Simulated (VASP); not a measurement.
Crystal: DyW2.

```xyz
6
Lattice="10.8593 0.0000 0.0000 0.0000 3.3011 0.0000 0.0000 0.0000 3.3046" Properties=species:S:1:pos:R:3 pbc="T T T"
Dy    5.4297    2.5048    1.8942
Dy    0.0000    0.7963    0.2419
W     3.3660    0.8358    0.2964
W     8.7957    2.4654    1.9487
W     7.4933    0.8358    0.2964
W     2.0636    2.4654    1.9487
```

```yaml
Program: VASP 6.6.1
Task: relaxation of cell and atoms
Functional: PBE
Potentials_or_basis: VASP PAW PBE potentials, release 64 (Dy_3, W_sv), 4f in core
Cutoff: 500 eV
k_mesh: 2 × 6 × 6
Occupations: gaussian, width 0.1 eV
Spin: no spin polarisation
```

At the start: pressure -0.3 GPa; volume 19.74 Å³/atom.

How do energy, volume and symmetry change on relaxing?

Over 8 steps the energy falls by 2.5 meV/atom and the volume is 19.72 Å³/atom (-0.1 %); space group Pmn2_1 (No. 31, to 0.1 Å) before, I4/mmm (No. 139, to 0.1 Å).

The path:
```tsv
step	energy change (eV)	largest force (eV/Å)	pressure (GPa)	volume (Å³)
1	0.0000	0.2405	-0.30	118.46
2	-0.0065	0.1696	0.76	117.82
3	-0.0067	0.1543	1.00	117.68
4	-0.0103	0.1190	0.70	117.90
5	-0.0140	0.0540	-0.06	118.44
6	-0.0140	0.0535	-0.08	118.45
7	-0.0144	0.0489	-0.06	118.42
8	-0.0149	0.0385	0.00	118.33
```

Final structure:
```
Dy W
1.0
    10.87072    0.00000    0.00000
     0.00000    3.30062    0.00000
     0.00000    0.00000    3.29795
Dy W
2 4
Cartesian
  5.4354 2.4921 1.9284
  0.0000 0.8085 0.2794
  3.3672 0.8299 0.2768
  8.8025 2.4707 1.9257
  7.5036 0.8299 0.2768
  2.0682 2.4707 1.9257
```

Cost: the PBE cell relaxation behind this (6 atoms in its input) took 8 min (wall time) on one MPI rank of Intel Xeon Platinum 8488C (Sapphire Rapids). The command was `mpirun -np 1 vasp_std > vasp.out`. The host was shared, so the time is rough.
